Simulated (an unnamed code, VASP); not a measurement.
## Al2O3 in VASP and in the unnamed code

```xyz
5
Lattice="1.5008 0.8665 5.7667 -1.5008 0.8665 5.7667 0.0000 -1.7330 5.7667" Properties=species:S:1:pos:R:3 pbc="T T T"
Al    0.1500    0.0000   13.9623
Al    0.1500    0.0000    5.3066
O     0.0000    0.0000   16.8128
O     0.0000    0.0000    7.2293
O     0.0000    0.0000    3.3475
```

Change from the starting cell: all Al atoms moved +0.150 Å, as atom 1 along Cartesian [1 0 0].

Alike in both runs: task single point; functional LDA; k mesh 9 × 9 × 9; occupations gaussian, width 0.05 eV; no spin polarisation.

```csv
,VASP,unnamed code
version,VASP 6.6.1,unnamed code
potentials or method,"VASP PAW LDA potentials, release 64 (Al, O)","scalar-relativistic, plane waves, PAW"
plane-wave cutoff (eV),520,420
valence electrons in the cell,24,24
```

|  | VASP | unnamed code | unnamed code less VASP |
| --- | --- | --- | --- |
| gap on the k mesh at the Fermi level (eV) | 4.19 | 4.19 | -0.003 |
| least direct gap on the mesh (eV) | 4.19 | 4.19 | -0.003 |
| pressure (GPa) | 1.2 | 0.1 | -1.04 |
| traceless stress, the component that is largest in VASP (GPa) | 10.77 | 10.19 | -0.572 |
| rms of the force components (eV/Å) | 1.690 | 1.627 | -0.0630 |

LDA's correlation is that of Perdew and Zunger in VASP and of Perdew and Wang (1992) in the unnamed code. Atom by atom the forces differ by 0.063 eV/Å (rms over components).
